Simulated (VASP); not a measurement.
Set up this calculation in VASP 6.6.1, as the native input.

| Quantity | Value |
| --- | --- |
| Task | single point |
| Functional | PBE |
| Potentials or basis | VASP PAW PBE potentials, release 64 (H) |
| Cutoff | 520 eV |
| k mesh | 2 × 2 × 2, shifted |
| Occupations | gaussian, width 0.01 eV |
| Spin | no spin polarisation |
| Dipole correction | no |
| Further INCAR settings | LREAL = Auto; ALGO = Normal; EDIFF = 1e-06; NBANDS = 38 |

The structure of H lies in POSCAR:

```
H
1.0
   -7.4194710012      0.0000000000     -4.5711276508
    7.4194710012      0.0000000000     -4.5711276508
    0.0000000000     -7.4194710012      4.5711276508
H
32
Direct
    0.2910544648      0.0410544648      0.7500000000
    0.2910544648      0.2910544648      0.5000000000
    0.0410544648      0.2910544648      0.7500000000
    0.2910544648      0.5410544648      0.2500000000
    0.2910544648      0.7910544648      0.0000000000
    0.0410544648      0.5410544648      0.5000000000
    0.0410544648      0.7910544648      0.2500000000
    0.0410544648      0.0410544648      0.0000000000
    0.7910544648      0.5410544648      0.7500000000
    0.7910544648      0.7910544648      0.5000000000
    0.7910544648      0.0410544648      0.2500000000
    0.7910544648      0.2910544648      0.0000000000
    0.5410544648      0.7910544648      0.7500000000
    0.5410544648      0.0410544648      0.5000000000
    0.5410544648      0.2910544648      0.2500000000
    0.5410544648      0.5410544648      0.0000000000
    0.7089455352      0.4589455352      0.7500000000
    0.7089455352      0.7089455352      0.5000000000
    0.4589455352      0.7089455352      0.7500000000
    0.7089455352      0.9589455352      0.2500000000
    0.7089455352      0.2089455352      0.0000000000
    0.4589455352      0.9589455352      0.5000000000
    0.4589455352      0.2089455352      0.2500000000
    0.4589455352      0.4589455352      0.0000000000
    0.2089455352      0.9589455352      0.7500000000
    0.2089455352      0.2089455352      0.5000000000
    0.2089455352      0.4589455352      0.2500000000
    0.2089455352      0.7089455352      0.0000000000
    0.9589455352      0.2089455352      0.7500000000
    0.9589455352      0.4589455352      0.5000000000
    0.9589455352      0.7089455352      0.2500000000
    0.9589455352      0.9589455352      0.0000000000
```

These files were run (other wordings do the same):

INCAR

```
PREC     = Accurate       # precision mode
ENCUT    = 520            # plane-wave cutoff, eV
EDIFF    = 1E-6           # SCF threshold, eV
ISMEAR   = 0              # smearing method
SIGMA    = 0.01           # smearing width, eV
LREAL    = Auto         
LASPH    = True           # aspherical terms in the spheres
NELM     = 100            # most SCF steps
ALGO     = Normal         # electronic algorithm
ISIF     = 2              # what is computed and relaxed
LWAVE    = False          # write WAVECAR
LCHARG   = False          # write CHGCAR
GGA      = PE             # functional
NBANDS   = 38             # bands
```

KPOINTS

```
Automatic mesh
0
Gamma
  2 2 2
  0.5 0.5 0.5
```

Potentials or basis: VASP PAW PBE potentials, release 64 (H).

The run is started by

```console
$ cat potpaw_PBE.64/H/POTCAR > POTCAR
$ mpirun -np 1 vasp_std > vasp.out
```

Results of the run:

- Pressure: -0.2 GPa
- Largest force: 0.009 eV/Å
- Band gap on the k mesh: 9.59 eV

Caveat: this functional lacks dispersion, which holds the molecules together, so the pressure and a relaxed volume are unreliable; a shifted mesh leaves out Γ, where band edges can lie.

It took 3.5 min on 1 thread of Intel(R) Xeon(R) Platinum 8375C CPU @ 2.90GHz (Ice Lake), on a shared host, peak memory 0.59 GiB.
